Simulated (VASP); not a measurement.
BaTiO3:

```
CELL_PARAMETERS angstrom
2.82737 1.63238 2.31839
-2.82737 1.63238 2.31839
0.00000 -3.26476 2.31839
ATOMIC_POSITIONS crystal
Ba 0.00000 0.00000 0.00000
Ti 0.48450 0.48450 0.48450
O 0.50860 0.50860 0.01750
O 0.01750 0.50860 0.50860
O 0.50860 0.01750 0.50860
```

Program: VASP 6.6.1. Alike in all runs: task single point; potentials or basis VASP PAW PBE potentials, release 64 (Ba_sv, Ti_sv, O_h); no spin polarisation; cell as given; k mesh 4 × 4 × 4, shifted; smearing gaussian 0.01 eV.

Q: Order these runs on this cell by their pressure, lowest first.
A. level PBEsol; cutoff (eV) 1340
B. level RPBE; cutoff (eV) 1340
C. level r2SCAN; cutoff (eV) 1480

A: A (0.4 GPa), C (3.8 GPa), B (10.9 GPa).

Caveats: the PAW data sets were made with another functional, which shifts forces and pressure a little; the cell stands under pressure (at least some runs).

Cost: 3 timed runs behind this (inputs of 5 atoms) took 67 s to 3.9 min of wall time each, on one MPI rank of various AMD EPYC and Intel Xeon processors. The hosts were shared with other jobs.
